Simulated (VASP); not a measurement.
Write the native input for VASP 6.6.1 that does the following.

- Task: single point
- Functional: r2SCAN
- Potentials or basis: VASP PAW PBE potentials, release 64 (In_d, P)
- Cutoff: 550 eV
- k mesh: 18 × 18 × 18
- Occupations: gaussian, width 0.1 eV
- Spin: no spin polarisation
- Dipole correction: no
- Further INCAR settings: ALGO = Normal; EDIFF = 1e-06; NBANDS = 16

InP:

```
In P
1.0
     1.94349    1.12207    3.17335
    -1.94349    1.12207    3.17335
     0.00000   -2.24415    3.17335
In P
1 1
Cartesian
  0.0000 0.0000 0.0000
  0.0000 0.0000 4.7600
```

The input as run:

POSCAR

```
InP
1.0
    1.9434892333      1.1220740320      3.1733462713
   -1.9434892333      1.1220740320      3.1733462713
    0.0000000000     -2.2441480640      3.1733462713
In P
1 1
Direct
    0.0000000000      0.0000000000      0.0000000000
    0.5000000000      0.5000000000      0.5000000000
```

INCAR.step1

```
PREC     = Accurate       # precision mode
ENCUT    = 550            # plane-wave cutoff, eV
ISMEAR   = 0              # smearing method
SIGMA    = 0.1            # smearing width, eV
LREAL    = False          # projectors in reciprocal space
LASPH    = True           # aspherical terms in the spheres
NELM     = 120            # most SCF steps
NBANDS   = 16             # bands
GGA      = PE             # functional
ALGO     = Normal         # electronic algorithm
EDIFF    = 1E-5           # SCF threshold, eV
LWAVE    = True           # write WAVECAR
LCHARG   = False          # write CHGCAR
GGA_COMPAT= False
```

INCAR.step2

```
PREC     = Accurate       # precision mode
ENCUT    = 550            # plane-wave cutoff, eV
EDIFF    = 1E-6           # SCF threshold, eV
ISMEAR   = 0              # smearing method
SIGMA    = 0.1            # smearing width, eV
LREAL    = False          # projectors in reciprocal space
LASPH    = True           # aspherical terms in the spheres
NELM     = 120            # most SCF steps
ALGO     = Normal         # electronic algorithm
ISIF     = 2              # what is computed and relaxed
LWAVE    = False          # write WAVECAR
LCHARG   = False          # write CHGCAR
METAGGA  = R2SCAN         # meta-GGA
LMIXTAU  = True         
NBANDS   = 16             # bands
ISTART   = 1            
GGA_COMPAT= False
```

KPOINTS

```
regular mesh
0
Gamma
  18 18 18
```

Potentials or basis: VASP PAW PBE potentials, release 64 (In_d, P).

Command:

```console
$ cat potpaw_PBE.64/In_d/POTCAR potpaw_PBE.64/P/POTCAR > POTCAR
$ cp INCAR.step1 INCAR
$ mpirun -np 1 vasp_std > vasp.out
$ cp INCAR.step2 INCAR
$ mpirun -np 1 vasp_std > vasp.out
```

Results of the run:

```yaml
Pressure: 0.0 GPa
Band_gap_on_the_k_mesh: zero (bands 9 and 10 overlap by 2.61 eV)
```

Caveat: the PAW data sets were made with another functional, which shifts forces and pressure a little; spin-orbit coupling is left out, which moves the levels of the heavy elements.

It took 26 min on 1 thread of Intel Xeon 8259CL (shared host), peak memory 0.5 GiB.
